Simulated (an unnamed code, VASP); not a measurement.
Si in VASP and in the unnamed code

The input INCAR:

```
SYSTEM = Si
PREC     = Accurate       ! precision mode
ENCUT    = 520            ! plane-wave cutoff, eV
EDIFF    = 1E-6           ! SCF threshold, eV
ISMEAR   = 0              ! smearing method
SIGMA    = 0.03           ! smearing width, eV
LREAL    = .False.        ! projectors in reciprocal space
LASPH    = .True.         ! aspherical terms in the spheres
NELM     = 100            ! most SCF steps
ALGO     = Normal         ! electronic algorithm
ISIF     = 2              ! what is computed and relaxed
LWAVE    = .False.        ! write WAVECAR
LCHARG   = .False.        ! write CHGCAR
GGA      = PS             ! functional
NBANDS   = 26             ! bands
```

Contents of KPOINTS:

```
regular mesh
0
Gamma
  10 10 4
  0 0 0
```

The input POSCAR:

```
Si
1.0
    0.0000000000      0.0000000000      3.8373624245
    3.3221878745     -3.3221878745     -1.9186812122
    6.6443757490      6.6443757490      0.0000000000
Si
8
Direct
   -0.0626832224      0.0000000000      0.1787304307
    0.4446855068      0.0000000000      0.6787304307
    0.4446855068      0.0000000000      0.3212695693
   -0.0626832224      0.0000000000      0.8212695693
    0.8341951141      0.6425391386      0.0000000000
    0.4263417401      0.6425391386      0.5000000000
    0.1916559755      0.3574608614      0.0000000000
    0.7838026015      0.3574608614      0.5000000000
```

Input for the unnamed code:

```yaml
crystal:
  lattice:
    - [0.0, 0.0, 3.8373624245]
    - [3.3221878745, -3.3221878745, -1.9186812122]
    - [6.644375749, 6.644375749, 0.0]
  atoms:
    - { symbol: Si, position: [-0.0626832224, 0.0, 0.1787304307] }
    - { symbol: Si, position: [0.4446855068, 0.0, 0.6787304307] }
    - { symbol: Si, position: [0.4446855068, 0.0, 0.3212695693] }
    - { symbol: Si, position: [-0.0626832224, 0.0, 0.8212695693] }
    - { symbol: Si, position: [0.8341951141, 0.6425391386, 0.0] }
    - { symbol: Si, position: [0.4263417401, 0.6425391386, 0.5] }
    - { symbol: Si, position: [0.1916559755, 0.3574608614, 0.0] }
    - { symbol: Si, position: [0.7838026015, 0.3574608614, 0.5] }
basis:
  ecutwfc: 420
kpoints:
  mp_grid: { grid: [10, 10, 4] }
hamiltonian:
  xc: pbesol
  pseudopotentials: { kind: paw, paw: { folder: soft_1 } }
scf:
  occupations: { method: gaussian, width: 0.03 }
output:
  forces: true
  stress: true
  eigenvalues: true
```

Change from the starting cell: mode 4 frozen in at -0.177 Å and mode 7 at -0.226 Å (largest displacements).

Alike in both runs: task single point; functional PBEsol; k mesh 10 × 10 × 4; occupations gaussian, width 0.03 eV; no spin polarisation.

|  | VASP | unnamed code |
| --- | --- | --- |
| version | VASP 6.6.1 | unnamed code |
| potentials or method | VASP PAW PBE potentials, release 64 (Si) | scalar-relativistic, plane waves, PAW |
| plane-wave cutoff (eV) | 520 | 420 |
| valence electrons in the cell | 32 | 32 |

```csv
,VASP,unnamed code,unnamed code less VASP
gap on the k mesh at the Fermi level (eV),none,none,-
pressure (GPa),-1.7,-1.8,-0.10
"traceless stress, the component that is largest in VASP (GPa)",0.59,0.58,-0.007
rms of the force components (eV/Å),0.436,0.437,+0.0015
```

VASP's potentials were made for PBE, not for PBEsol, and the unnamed code warns of the same on its side. Atom by atom the forces differ by 0.002 eV/Å (rms over components). A gap of «none» marks a metal or a gap that the smearing closes.

Time and hardware:

|  | VASP | unnamed code |
| --- | --- | --- |
| wall time | not given | 31 s |
| run on | 1 core | 2 threads |
| processor | Intel Xeon 8259CL | Arm Neoverse N1 |
| launch command | `mpirun -np 1 vasp_std > vasp.out` | `dft run input.yaml --threads 2 --pin off --max-ram 4096MiB --backend cpu --events-out ev --progress --plain --runs-dir out` |

Each run was timed once on a host shared with other jobs, which can slow it. A time includes anything else that the run computed. The unnamed code was a development build.
